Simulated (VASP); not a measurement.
TiPt3: single point with PBEsol

TiPt3:

```
Ti Pt
1.0
     3.89700    0.00000    0.00000
     0.00000    3.89700    0.00000
     0.00000    0.00000    3.89700
Ti Pt
1 3
Direct
  0.00000 0.00000 0.00000
  0.00000 0.50000 0.50000
  0.50000 0.00000 0.50000
  0.50000 0.50000 0.00000
```

- Program: VASP 6.6.1
- Task: single point
- Functional: PBEsol
- Potentials or basis: VASP PAW PBE potentials, release 64 (Ti_sv, Pt)
- Cutoff: 550 eV
- k mesh: 12 × 12 × 12
- Occupations: gaussian, width 0.1 eV
- Spin: no spin polarisation
- Dipole correction: no
- Second try: not_converged
- Further INCAR settings: ALGO = All; EDIFF = 1e-06; NBANDS = 29

The pressure is 0.2 GPa. The band gap on the k mesh is zero (bands 21 and 22 overlap by 1.85 eV).

Levels at points of the mesh, in eV from the Fermi level:
```tsv
k point	band 18	band 19	band 20	band 21	band 22	band 23	band 24	band 25
(0.00, 0.00, 0.00)	0.06	0.06	0.06	1.42	1.42	1.56	1.56	1.56
(0.50, 0.00, 0.00)	-2.66	-2.60	-1.35	-0.19	-0.19	0.07	0.47	0.78
(0.50, 0.50, 0.00)	-3.11	-2.47	-2.29	-2.26	0.23	0.23	0.37	1.51
(0.50, 0.50, 0.50)	-0.72	-0.72	-0.72	-0.43	-0.43	-0.43	1.23	1.23
```

Wall time 34 s on 4 MPI ranks on AMD EPYC 9R45 96-Core Processor (Zen 5), on a shared host, peak memory 0.37 GiB a rank.

Caveat: the PAW data sets were made with another functional, which shifts forces and pressure a little; spin-orbit coupling is left out, which moves the levels of the heavy elements.
